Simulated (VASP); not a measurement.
Input of a VASP 6.6.1 run:

File INCAR:

```
SYSTEM = Fe
PREC = Accurate
ENCUT = 520
EDIFF = 1E-8
ISMEAR = -1
SIGMA = 0.03
LREAL = .FALSE.
LASPH = .TRUE.
NELM = 150
ALGO = Normal
ISIF = 2
LWAVE = .FALSE.
LCHARG = .FALSE.
ISPIN = 2
MAGMOM = 3
LORBIT = 11
LMAXMIX = 4
GGA = PE
LEFG = .TRUE.
NBANDS = 14
```

Contents of KPOINTS:

```
Automatic mesh
0
G
  18 18 18
  0 0 0
```

Contents of POSCAR:

```
Fe
1.0
    2.3199158621      0.0000000000      0.0000000000
    0.0000000000      2.3199158621      0.0000000000
    0.0000000000      0.0000000000      2.3199158621
Fe
1
Direct
    0.0000000000      0.0000000000      0.0000000000
```

Potentials or basis: VASP PAW PBE potentials, release 64 (Fe).

Run with:

```sh
$ cat potpaw_PBE.64/Fe/POTCAR > POTCAR
$ mpirun -np 1 vasp_std > vasp.out
```

Problem. What does it give for the net moment?

Solution. 2.31 μB per cell.

Problem. What does it give for the site moments?

Solution. Fe +2.29 μB.

Problem. What does it give for the pressure?

Solution. 9.4 GPa.

Caveat: without QUAD_EFG the Cq values of the log hold for a quadrupole moment of 1 mb, not for the nuclei.

Timing: the VASP run behind this took 48 s on one MPI rank of Intel Xeon 6975P-C. The host was shared with other jobs, which can slow a run.
